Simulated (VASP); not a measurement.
Set up this calculation in VASP 6.6.1, as the native input.

```yaml
Task: electric field gradients
Functional: PBEsol
Potentials_or_basis: VASP PAW PBE potentials, release 64 (Si, O)
Cutoff: 520 eV
k_mesh: 7 × 7 × 7
Occupations: fermi-dirac, width 0.03 eV
Spin: no spin polarisation
Dipole_correction: no
Further_INCAR_settings: ALGO = Normal; EDIFF = 1e-08; NBANDS = 25
```

The structure of SiO2 lies in POSCAR:

```
SiO2
1.0
   -2.4352305000      2.3603505000      3.7440000000
    2.3603505000     -2.4352305000      3.7440000000
    2.3877495000      2.3877495000     -3.7914810000
Si O
2 4
Direct
    0.0000000000      0.0000000000      0.0000000000
    0.7500000000      0.2500000000      0.5000000000
    0.9983800000      0.6250000000      0.8733800000
    0.3750000000      0.2483800000      0.3733800000
    0.7516200000      0.1250000000      0.1266200000
    0.8750000000      0.0016200000      0.6266200000
```

This cell differs from its parent crystal: equal xy, yz and zx shear strains of -2 %.

These files were run (other wordings do the same):

INCAR

```
  PREC = Accurate
  ENCUT = 520
  EDIFF = 1E-8
  ISMEAR = -1
  SIGMA = 0.03
  LREAL = F
  LASPH = T
  NELM = 120
  ALGO = Normal
  ISIF = 2
  LWAVE = F
  LCHARG = F
  GGA = PS
  LEFG = T
  NBANDS = 25
  GGA_COMPAT = F
```

KPOINTS

```
regular mesh
0
Gamma
  7 7 7
```

Potentials or basis: VASP PAW PBE potentials, release 64 (Si, O).

Run with:

```bash
$ cat potpaw_PBE.64/Si/POTCAR potpaw_PBE.64/O/POTCAR > POTCAR
$ mpirun -np 1 vasp_std > vasp.out
```

It gave:

* Pressure: 1.9 GPa
* Largest force: 1.151 eV/Å
* Band gap on the k mesh: 5.93 eV
* Largest electric field gradient by atom: Si -10.2; O +79.2, +87.8 (each value once) V/Å²

Caveat: the cell differs from its parent crystal (equal xy, yz and zx shear strains of -2 %); without QUAD_EFG the Cq values of the log hold for a quadrupole moment of 1 mb, not for the nuclei; the PAW data sets were made with another functional, which shifts forces and pressure a little.

It took 7.5 min on 1 thread of Oxide Virtual Turin-like Processor, on a shared host, peak memory 0.29 GiB.
